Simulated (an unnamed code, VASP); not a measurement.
Li2H7: VASP beside the unnamed code

```xyz
9
Lattice="2.1982 -2.4852 0.0000 2.1982 2.4852 0.0000 -2.0962 0.0000 5.4001" Properties=species:S:1:pos:R:3 pbc="T T T"
Li    3.3168    0.0000    1.5669
Li   -1.0166    0.0000    3.8332
H     0.0510    1.2426    2.7001
H     0.0510   -1.2426    2.7001
H     1.0986   -0.4130    0.3458
H     1.2016    0.4130    5.0544
H     1.2016   -0.4130    5.0544
H     1.0986    0.4130    0.3458
H     1.1501    0.0000    2.7001
```

Change from the starting cell: species swapped into the Hf2Ni7 type (C2/m, No. 12).

Alike in both runs: task relaxation of cell and atoms; functional PBE; k mesh 12 × 12 × 8; occupations gaussian, width 0.1 eV; no spin polarisation.

|  | VASP | unnamed code |
| --- | --- | --- |
| version | VASP 6.6.1 | unnamed code |
| potentials or method | VASP PAW PBE potentials, release 64 (Li_sv, H) | scalar-relativistic, plane waves, PAW |
| plane-wave cutoff (eV) | 600 | 420 |
| valence electrons in the cell | 13 | 13 |

|  | VASP | unnamed code | unnamed code less VASP |
| --- | --- | --- | --- |
| gap on the k mesh at the Fermi level, each at its own relaxed structure (eV) | none | none | - |
| relaxed volume (Å³/atom) | 6.54 | 7.12 | +0.577 |
| relaxed length of the cell vector where the two differ most in proportion (Å) | 3.341 | 3.460 | +0.1189 |

A gap of «none» marks a metal or a gap that the smearing closes. One of these differences is far larger than is usual between the two programs; its cause wasn't traced.

Noted on VASP's run: the cutoff is under 1.25 times that of the potentials, so the pressure is a little rough.

Run times:

- unnamed code: 201 s of wall time on 1 thread of an Intel Xeon 6975P-C (Granite Rapids), started by `dft run input.yaml --threads 1 --pin off --max-ram 2560MiB --backend cpu --events-out ev --progress --plain --runs-dir out`.

Each run was timed once on a host shared with other jobs, which can slow it. The unnamed code's time covers its whole relaxation, of 26 steps. The unnamed code was a development build.
